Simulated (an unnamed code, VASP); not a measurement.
**Two plane-wave programs on AlNi3**

```xyz
4
Lattice="0.2109 2.9516 2.9516 2.9516 0.2109 2.9516 2.9516 2.9516 0.2109" Properties=species:S:1:pos:R:3 pbc="T T T"
Al    3.0571    3.0571    3.0571
Ni    1.5285    1.5285    1.5285
Ni    0.0000    0.0000    0.0000
Ni    4.5856    4.5856    4.5856
```

Alike in both runs: task single point; functional PBEsol; k mesh 14 × 14 × 14; occupations gaussian, width 0.15 eV; no spin polarisation.

|  | VASP | unnamed code |
| --- | --- | --- |
| version | VASP 6.6.1 | unnamed code |
| potentials or method | VASP PAW PBE potentials, release 64 (Al, Ni) | scalar-relativistic, plane waves, PAW |
| plane-wave cutoff (eV) | 520 | 520 |
| valence electrons in the cell | 33 | 57 |

|  | VASP | unnamed code | unnamed code less VASP |
| --- | --- | --- | --- |
| gap on the k mesh at the Fermi level (eV) | none | none | - |
| pressure (GPa) | -6.0 | -6.2 | -0.18 |
| traceless stress, the component that is largest in VASP (GPa) | -7.59 | -7.65 | -0.067 |
| rms of the force components (eV/Å) | 0.029 | 0.032 | +0.0029 |

VASP's potentials were made for PBE, not for PBEsol, and the unnamed code warns of the same on its side. Atom by atom the forces differ by 0.003 eV/Å (rms over components). A gap of «none» marks a metal or a gap that the smearing closes. With one functional, cell and mesh, what is left measures potentials, basis and numerics. VASP's potentials hold 33 valence electrons a cell and the unnamed code's 57, so a difference there can come from the potentials and not from the codes.

Run times:

|  | VASP | unnamed code |
| --- | --- | --- |
| wall time | not given | 7.6 s |
| run on | 1 core | 4 threads |
| processor | virtual AMD Turin | AMD EPYC 7R43 (Zen 3) |
| launch command | `mpirun -np 1 vasp_std > vasp.out` | `dft run input.yaml --threads 4 --pin off --max-ram 8192MiB --backend cpu --events-out ev --progress --plain --runs-dir out` |

Each time is that of a single run on a shared host, so it is rough. A time includes anything else that the run computed. The unnamed code was a development build.
